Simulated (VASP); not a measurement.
# AcS2 (Fm-3m) in VASP: further runs

AcS2 is run at these levels: PBE; tasks: single point.

All numbers are computed with VASP 6.6.1; they aren't measurements. Logs are shortened: lines on timing, memory, paths and dates and some standing lists are left out, and cuts for length are marked.

**1. The cell of the first run**

The structure is cubic, space group Fm-3m (No. 225). The conventional cell has a = 7.099 Å, b = 7.099 Å, c = 7.099 Å, α = 90.00°, β = 90.00°, γ = 90.00°. Ac (site symmetry m-3m) has 8 S at 3.07 Å within 4.0 Å. Within 4.0 Å of S (site symmetry -43m) lie 4 Ac at 3.07 Å and 6 S at 3.55 Å.

**2. Single point, PBE (29.81 Å³/atom)**

INCAR

```
PREC = Accurate ; ENCUT = 500
EDIFF = 1E-6 ; ISMEAR = 0
SIGMA = 0.05 ; LREAL = False
LASPH = True ; NELM = 200
ALGO = Normal ; ISIF = 2
LWAVE = False ; LCHARG = False
GGA = PE ; NBANDS = 18
GGA_COMPAT = False ; LMAXMIX = 6
```

KPOINTS

```
Automatic mesh
0
Gamma
  8 8 8
```

POSCAR

```
AcS2
1.0
    0.0000000000      3.5494016245      3.5494016245
    3.5494016245      0.0000000000      3.5494016245
    3.5494016245      3.5494016245      0.0000000000
Ac S
1 2
Direct
    0.0000000000      0.0000000000      0.0000000000
    0.2500000000      0.2500000000      0.2500000000
    0.7500000000      0.7500000000      0.7500000000
```

Potentials or basis: VASP PAW PBE potentials, release 64 (Ac, S).

Started as:

```
cat potpaw_PBE.64/Ac/POTCAR potpaw_PBE.64/S/POTCAR > POTCAR
mpirun -np 1 vasp_std > vasp.out
```

OUTCAR:

```text
PREC = Accurate
   ENCUT = 500
   EDIFF = 1E-6
   ISMEAR = 0
   LREAL = False
   LASPH = True
   NELM = 200
   ISIF = 2
   GGA = PE

 ion  position               nearest neighbor table
   1  0.000  0.000  0.000-   3 3.07   3 3.07   3 3.07   2 3.07   3 3.07   2 3.07   2 3.07   2 3.07

   2  0.250  0.250  0.250-   1 3.07   1 3.07   1 3.07   1 3.07
   3  0.750  0.750  0.750-   1 3.07   1 3.07   1 3.07   1 3.07

  LATTYP: Found a face centered cubic cell.
 ALAT       =     7.0988032490

  Lattice vectors:

 A1 = (   0.0000000000,   3.5494016245,   3.5494016245)
 A2 = (   3.5494016245,   0.0000000000,   3.5494016245)
 A3 = (   3.5494016245,   3.5494016245,   0.0000000000)

Analysis of symmetry for initial positions (statically):
=====================================================================
 Subroutine PRICEL returns:
 Original cell was already a primitive cell.

 Routine SETGRP: Setting up the symmetry group for a
 face centered cubic supercell.

 Subroutine GETGRP returns: Found 48 space group operations
 (whereof 48 operations were pure point group operations)
 out of a pool of 48 trial point group operations.

The static configuration has the point symmetry O_h .

Analysis of symmetry for dynamics (positions and initial velocities):
=====================================================================
 Subroutine PRICEL returns:
 Original cell was already a primitive cell.

 Routine SETGRP: Setting up the symmetry group for a
 face centered cubic supercell.

 Subroutine GETGRP returns: Found 48 space group operations
 (whereof 48 operations were pure point group operations)
 out of a pool of 48 trial point group operations.

The dynamic configuration has the point symmetry O_h .

 Subroutine INISYM returns: Found 48 space group operations
 (whereof 48 operations are pure point group operations),
 and found     1 'primitive' translations

----------------------------------------------------------------------------------------

                                     Primitive cell

  volume of cell :      89.4325

  direct lattice vectors                    reciprocal lattice vectors
     0.000000000  3.549401625  3.549401625    -0.140868815  0.140868815  0.140868815
     3.549401625  0.000000000  3.549401625     0.140868815 -0.140868815  0.140868815
     3.549401625  3.549401625  0.000000000     0.140868815  0.140868815 -0.140868815

  length of vectors
     5.019611916  5.019611916  5.019611916     0.243991944  0.243991944  0.243991944

  position of ions in fractional coordinates (direct lattice)
     0.000000000  0.000000000  0.000000000
     0.250000000  0.250000000  0.250000000
     0.750000000  0.750000000  0.750000000

  ion indices of the primitive-cell ions
   primitive index   ion index
                 1           1
                 2           2
                 3           3

----------------------------------------------------------------------------------------

 KPOINTS: Automatic mesh

Automatic generation of k-mesh.
 Grid dimensions read from file:
 generate k-points for:    8    8    8

 Generating k-lattice:

  Cartesian coordinates                     Fractional coordinates (reciprocal lattice)
    -0.017608602  0.017608602  0.017608602     0.125000000  0.000000000  0.000000000
     0.017608602 -0.017608602  0.017608602     0.000000000  0.125000000  0.000000000
     0.017608602  0.017608602 -0.017608602     0.000000000  0.000000000  0.125000000

  Length of vectors
     0.030498993  0.030498993  0.030498993

  Shift w.r.t. Gamma in fractional coordinates (k-lattice)
     0.000000000  0.000000000  0.000000000

 Subroutine IBZKPT returns following result:
 ===========================================

 Found     29 irreducible k-points:

 Following reciprocal coordinates:
            Coordinates               Weight
  0.000000  0.000000  0.000000      1.000000
  0.125000  0.000000  0.000000      8.000000
  0.250000  0.000000  0.000000      8.000000
  0.375000  0.000000  0.000000      8.000000
  0.500000  0.000000  0.000000      4.000000
  0.125000  0.125000  0.000000      6.000000
[... 16 lines left out ...]
  0.500000  0.250000  0.125000     48.000000
 -0.375000  0.250000  0.125000     24.000000
 [... further k-points ...]
   k-points           NKPTS =     29   k-points in BZ     NKDIM =     29   number of bands    NBANDS=     18
   number of dos      NEDOS =    301   number of ions     NIONS =      3
   total plane-waves  NPLWV =  64000
   dimension x,y,z NGX =    40 NGY =   40 NGZ =   40
   dimension x,y,z NGXF=    80 NGYF=   80 NGZF=   80
   ions per type =               1   2
   NGX,Y,Z   is equivalent  to a cutoff of  13.25, 13.25, 13.25 a.u.
   NGXF,Y,Z  is equivalent  to a cutoff of  26.50, 26.50, 26.50 a.u.
 SYSTEM =  unknown system
   PREC   = accura    normal or accurate (medium, high low for compatibility)
   ISTART =      0    job   : 0-new  1-cont  2-samecut
   ICHARG =      2    charge: 1-file 2-atom 10-const
   ISPIN  =      1    spin polarized calculation?
   LNONCOLLINEAR =      F non collinear calculations
   LSORBIT =      F    spin-orbit coupling
   LASPH  =      T    aspherical Exc in radial PAW
   ENCUT  =  500.0 eV  36.75 Ry    6.06 a.u.   9.15  9.15  9.15*2*pi/ulx,y,z
   NELM   =    200;   NELMIN=  2; NELMDL= -5     # of ELM steps
   EDIFF  = 0.1E-05   stopping-criterion for ELM
   LREAL  =      F    real-space projection
   EDIFFG = 0.1E-04   stopping-criterion for IOM
   NSW    =      0    number of steps for IOM
   IBRION =     -1    ionic relax: 0-MD 1-quasi-New 2-CG
   NFREE  =      0    steps in history (QN), initial steepest desc. (CG)
   ISIF   =      2    stress and relaxation
   ISYM   =      2    0-nonsym 1-usesym 2-fastsym
   POTIM  = 0.5000    time-step for ionic-motion
   TEBEG  =    0.0;   TEEND  =   0.0 temperature during run
   PSTRESS=    0.0 pullay stress
   NELECT =      23.0000    total number of electrons
   NUPDOWN=      -1.0000    fix difference up-down
   EMIN   =  10.00;   EMAX   =-10.00  energy-range for DOS
[... 5 lines left out ...]
     AMIX     =   0.40;   BMIX     =  1.00
     AMIX_MAG =   1.60;   BMIX_MAG =  1.00
  volume/ion in A,a.u.               =      29.81       201.17
  Fermi-wavevector in a.u.,A,eV,Ry     =   1.041084  1.967363 14.746745  1.083855
  Thomas-Fermi vector in A             =   2.175688
   LORBIT       =      0    0 simple, 1 ext, 2 COOP (PROOUT), +10 PAW based schemes
   GGA     = PE    functional components
   LHFCALC =     F    Hartree Fock is set to
   AEXX    =    0.0000 exact exchange contribution
   IVDW    =     0    specifies the selected vdW correction
   LEPSILON=     F    determine dielectric tensor
   LRPA    =     F    only Hartree local field effects (RPA)
 non-spin polarized calculation
 Gauss-broadening in eV      SIGMA  =   0.05
  energy-cutoff  :      500.00
  volume of cell :       89.43
 maximum number of plane-waves:      2281
 NGX is ok and might be reduce to    40
   NGX = 19   NGY = 19   NGZ = 19

 number of electron      23.0000001 magnetization

 Free energy of the ion-electron system (eV)
  ---------------------------------------------------
  ext. energy  EPLUGINS =         0.00000000
  ---------------------------------------------------
  free energy    TOTEN  =       -16.87283787 eV

  energy without entropy =      -16.86194182  energy(sigma->0) =      -16.86738984

 E-fermi :   3.2669     XC(G=0):  -8.9731

 val. band max:        3.2668393061   @ k =  -0.3750   0.2500   0.0000
 cond. band min:       3.2685987578   @ k =   0.5000   0.2500   0.1250
 fundamental gap:      0.0017594517
 Fermi energy:         3.2669298706

 k-point     1 :       0.0000    0.0000    0.0000
  band No.  band energies     occupation
      1     -30.2894      2.00000
      2     -10.0340      2.00000
      3     -10.0340      2.00000
      4     -10.0340      2.00000
      5      -8.2487      2.00000
      6      -6.9461      2.00000
[... 10 lines left out ...]
     17      10.4774      0.00000
     18      10.5037      0.00000

 k-point     2 :       0.1250    0.0000    0.0000
  band No.  band energies     occupation
      1     -30.2885      2.00000
      2     -10.1735      2.00000
      3     -10.0410      2.00000
      4     -10.0410      2.00000
      5      -8.0447      2.00000
      6      -7.0055      2.00000
[... 10 lines left out ...]
     17      10.2673      0.00000
     18      10.3420      0.00000

 k-point     3 :       0.2500    0.0000    0.0000
  band No.  band energies     occupation
      1     -30.2864      2.00000
      2     -10.4295      2.00000
      3     -10.0576      2.00000
      4     -10.0576      2.00000
      5      -7.7110      2.00000
      6      -7.0445      2.00000
[... 10 lines left out ...]
     17       9.8422      0.00000
     18       9.8422      0.00000

 k-point     4 :       0.3750    0.0000    0.0000
  band No.  band energies     occupation
      1     -30.2843      2.00000
      2     -10.6250      2.00000
      3     -10.0741      2.00000
      4     -10.0741      2.00000
      5      -7.6598      2.00000
      6      -6.8236      2.00000
[... 375 lines left out ...]
      4     -10.0796      2.00000
      5      -7.3419      2.00000
      6      -7.1821      2.00000
[... 10 lines left out ...]
     17      10.0933      0.00000
     18      10.3462      0.00000

 k-point    23 :       0.5000    0.2500    0.1250
  band No.  band energies     occupation
      1     -30.2831      2.00000
      2     -10.5928      2.00000
      3     -10.2672      2.00000
      4     -10.0979      2.00000
      5      -7.2984      2.00000
      6      -6.9733      2.00000
[... 10 lines left out ...]
     17       9.6881      0.00000
     18       9.9822      0.00000

 k-point    24 :      -0.3750    0.2500    0.1250
  band No.  band energies     occupation
      1     -30.2824      2.00000
      2     -10.6131      2.00000
      3     -10.3186      2.00000
      4     -10.1065      2.00000
      5      -7.3249      2.00000
      6      -6.8370      2.00000
[... 10 lines left out ...]
     17       9.7321      0.00000
     18       9.8098      0.00000

 [... further k-points ...]

------------------------ aborting loop because EDIFF is reached ----------------------------------------

  FORCE on cell =-STRESS in cart. coord.  units (eV):
  Direction    XX          YY          ZZ          XY          YZ          ZX
  --------------------------------------------------------------------------------------
  -------------------------------------------------------------------------------------
  Total       -0.6014508     -0.6014508     -0.6014508      0.0000000      0.0000000      0.0000000
  in kB      -10.7749493    -10.7749493    -10.7749493      0.0000000      0.0000000      0.0000000
  external PRESSURE =     -10.7749493 kB  Pullay stress =       0.0000000 kB

 VOLUME and BASIS-vectors are now :
 -----------------------------------------------------------------------------
  energy-cutoff  :      500.00
  volume of cell :       89.43
      direct lattice vectors                 reciprocal lattice vectors
     0.000000000  3.549401625  3.549401625    -0.140868815  0.140868815  0.140868815
     3.549401625  0.000000000  3.549401625     0.140868815 -0.140868815  0.140868815
     3.549401625  3.549401625  0.000000000     0.140868815  0.140868815 -0.140868815

 POSITION                                       TOTAL-FORCE (eV/Angst)
 -----------------------------------------------------------------------------------
      0.00000      0.00000      0.00000        -0.000000     -0.000000     -0.000000
      1.77470      1.77470      1.77470        -0.000000     -0.000000     -0.000000
      5.32410      5.32410      5.32410         0.000000      0.000000      0.000000
 -----------------------------------------------------------------------------------
    total drift:                               -0.000000     -0.000000      0.000000

  FREE ENERGIE OF THE ION-ELECTRON SYSTEM (eV)
  ---------------------------------------------------
  free  energy   TOTEN  =       -16.8728378702 eV

  energy  without entropy=      -16.8619418181  energy(sigma->0) =      -16.86738984
```

Wall time 2 min (1 thread of Intel Xeon 8259CL, shared host); peak memory 0.24 GiB.

Results:

```yaml
Free_energy: -16.8728 eV
Pressure: -1.1 GPa
Band_gap_on_the_k_mesh: zero (an odd number of electrons rules out a gap without spin polarisation)
```

Levels at points of the mesh, in eV from the Fermi level:
| k point | band 8 | band 9 | band 10 | band 11 | band 12 | band 13 | band 14 | band 15 |
| --- | --- | --- | --- | --- | --- | --- | --- | --- |
| (0.00, 0.00, 0.00) | -2.62 | -2.62 | 0.06 | 0.06 | 0.06 | 3.72 | 3.72 | 4.72 |
| (0.50, 0.00, 0.00) | -1.96 | -1.45 | -1.08 | -0.66 | -0.66 | 4.50 | 4.50 | 5.28 |
| (0.50, 0.50, 0.00) | -1.49 | -1.49 | -0.29 | -0.29 | 0.30 | 3.49 | 5.51 | 5.53 |

Caveat: spin-orbit coupling is left out, which moves the levels of the heavy elements; an odd number of electrons without spin polarisation forces a metal; a magnetic or distorted state may lie lower.

**3. Single point, PBE (30.40 Å³/atom)**

This run uses another cell than the first one, of 30.40 Å³/atom.

INCAR

```
SYSTEM = AcS2
PREC     = Accurate       ! precision mode
ENCUT    = 500            ! plane-wave cutoff, eV
EDIFF    = 1E-6           ! SCF threshold, eV
ISMEAR   = 0              ! smearing method
SIGMA    = 0.05           ! smearing width, eV
LREAL    = .False.        ! projectors in reciprocal space
LASPH    = .True.         ! aspherical terms in the spheres
NELM     = 200            ! most SCF steps
ALGO     = Normal         ! electronic algorithm
ISIF     = 2              ! what is computed and relaxed
LWAVE    = .False.        ! write WAVECAR
LCHARG   = .False.        ! write CHGCAR
GGA      = PE             ! functional
NBANDS   = 18             ! bands
GGA_COMPAT= .False.      
LMAXMIX  = 6              ! l up to which the mixer works
```

KPOINTS

```
Automatic mesh
0
Gamma
  8 8 8
  0 0 0
```

POSCAR

```
AcS2
1.0
    0.0000000000      3.5724503329      3.5724503329
    3.5724503329      0.0000000000      3.5724503329
    3.5724503329      3.5724503329      0.0000000000
Ac S
1 2
Direct
    0.0000000000      0.0000000000      0.0000000000
    0.2500000000      0.2500000000      0.2500000000
    0.7500000000      0.7500000000      0.7500000000
```

Potentials or basis: VASP PAW PBE potentials, release 64 (Ac, S).

Started as:

```
cat potpaw_PBE.64/Ac/POTCAR potpaw_PBE.64/S/POTCAR > POTCAR
mpirun -np 1 vasp_std > vasp.out
```

Run time: 1.8 min. Hardware: 1 thread of Intel Xeon 8259CL, shared host; peak memory 0.24 GiB.

The run converged. Its results:

```
Free energy            : -16.8562 eV
Pressure               : -2.0 GPa
Band gap on the k mesh : zero (an odd number of electrons rules out a gap without spin polarisation)
```

Levels at points of the mesh, in eV from the Fermi level:
| k point | band 8 | band 9 | band 10 | band 11 | band 12 | band 13 | band 14 | band 15 | band 16 | band 17 |
| --- | --- | --- | --- | --- | --- | --- | --- | --- | --- | --- |
| (0.00, 0.00, 0.00) | -2.55 | -2.55 | 0.06 | 0.06 | 0.06 | 3.72 | 3.72 | 4.62 | 7.12 | 7.15 |
| (0.50, 0.00, 0.00) | -1.90 | -1.43 | -1.06 | -0.65 | -0.65 | 4.48 | 4.48 | 5.28 | 5.88 | 6.57 |
| (0.50, 0.50, 0.00) | -1.47 | -1.47 | -0.28 | -0.28 | 0.30 | 3.48 | 5.43 | 5.47 | 5.58 | 6.47 |

Caveat: spin-orbit coupling is left out, which moves the levels of the heavy elements; an odd number of electrons without spin polarisation forces a metal; a magnetic or distorted state may lie lower.

**4. Single point, PBE (30.91 Å³/atom)**

This run uses another cell than the first one, of 30.91 Å³/atom.

INCAR

```
SYSTEM = AcS2
  ALGO = Normal
  EDIFF = 1E-6
  ENCUT = 500
  GGA = PE
  GGA_COMPAT = .False.
  ISIF = 2
  ISMEAR = 0
  LASPH = .True.
  LCHARG = .False.
  LMAXMIX = 6
  LREAL = .False.
  LWAVE = .False.
  NBANDS = 18
  NELM = 200
  PREC = Accurate
  SIGMA = 0.05
```

KPOINTS

```
k-points
0
Gamma
  8 8 8
  0 0 0
```

POSCAR

```
AcS2
1.0
    0.0000000000      3.5926723315      3.5926723315
    3.5926723315      0.0000000000      3.5926723315
    3.5926723315      3.5926723315      0.0000000000
Ac S
1 2
Direct
    0.0000000000      0.0000000000      0.0000000000
    0.2500000000      0.2500000000      0.2500000000
    0.7500000000      0.7500000000      0.7500000000
```

Started as:

```
cat potpaw_PBE.64/Ac/POTCAR potpaw_PBE.64/S/POTCAR > POTCAR
mpirun -np 1 vasp_std > vasp.out
```

It took 2.3 min on 1 thread of Intel Xeon 8259CL, shared host; peak memory 0.24 GiB.

Results (log left out):

```
Free energy            : -16.8333 eV
Pressure               : -2.8 GPa
Band gap on the k mesh : zero (an odd number of electrons rules out a gap without spin polarisation)
```

Levels at points of the mesh, in eV from the Fermi level:
| k point | band 9 | band 10 | band 11 | band 12 | band 13 | band 14 | band 15 | band 16 |
| --- | --- | --- | --- | --- | --- | --- | --- | --- |
| (0.00, 0.00, 0.00) | -2.49 | 0.06 | 0.06 | 0.06 | 3.73 | 3.73 | 4.54 | 7.05 |
| (0.50, 0.00, 0.00) | -1.41 | -1.04 | -0.64 | -0.64 | 4.45 | 4.45 | 5.28 | 5.79 |
| (0.50, 0.50, 0.00) | -1.46 | -0.27 | -0.27 | 0.30 | 3.48 | 5.36 | 5.41 | 5.58 |

Caveat: spin-orbit coupling is left out, which moves the levels of the heavy elements; an odd number of electrons without spin polarisation forces a metal; a magnetic or distorted state may lie lower.

**5. Summary**

| cell | gap on the mesh (eV) | pressure (GPa) |
| --- | --- | --- |
| a = 5.020 Å, angles 60.0°, 3 atoms | none | -1.1 |
| a = 5.052 Å, angles 60.0°, 3 atoms | none | -2.0 |
| a = 5.081 Å, angles 60.0°, 3 atoms | none | -2.8 |

Alike in all rows: task single point; level PBE; potentials or basis VASP PAW PBE potentials, release 64 (Ac, S); no spin polarisation; k mesh 8 × 8 × 8; cutoff (eV) 500; smearing gaussian 0.05 eV.

Caveats: spin-orbit coupling is left out, which moves the levels of the heavy elements; an odd number of electrons without spin polarisation forces a metal; a magnetic or distorted state may lie lower.

Absolute energies hang on the potentials; compare differences alone.

The gap in the log of VASP goes by the Fermi energy; the results here count the filled bands.